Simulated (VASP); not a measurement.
Input of a VASP 6.6.1 run:

File INCAR:

```
SYSTEM = Ba
PREC = Accurate
ENCUT = 500
EDIFF = 1E-6
ISMEAR = -1
SIGMA = 0.05
LREAL = .FALSE.
LASPH = .TRUE.
NELM = 120
ALGO = Normal
ISIF = 2
LWAVE = .FALSE.
LCHARG = .FALSE.
GGA = RP
NBANDS = 11
GGA_COMPAT = .FALSE.
```

KPOINTS

```
Automatic mesh
0
G
  13 13 13
  0 0 0
```

File POSCAR:

```
Ba
1.0
    3.9168027494      0.0000000000      0.0000000000
    0.0000000000      3.9168027494      0.0000000000
    0.0000000000      0.0000000000      3.9168027494
Ba
1
Direct
    0.0000000000      0.0000000000      0.0000000000
```

Potentials or basis: VASP PAW PBE potentials, release 64 (Ba_sv).

Launch:

```sh
$ cat potpaw_PBE.64/Ba_sv/POTCAR > POTCAR
$ mpirun -np 1 vasp_std > vasp.out
```

Q: What does it give for the pressure?

A: 1.0 GPa.

Caveat: the PAW data sets were made with another functional, which shifts forces and pressure a little.

Cost: the RPBE single point behind this took 55 s on one MPI rank of Intel Xeon 8481C. The host was shared, so the time is rough.
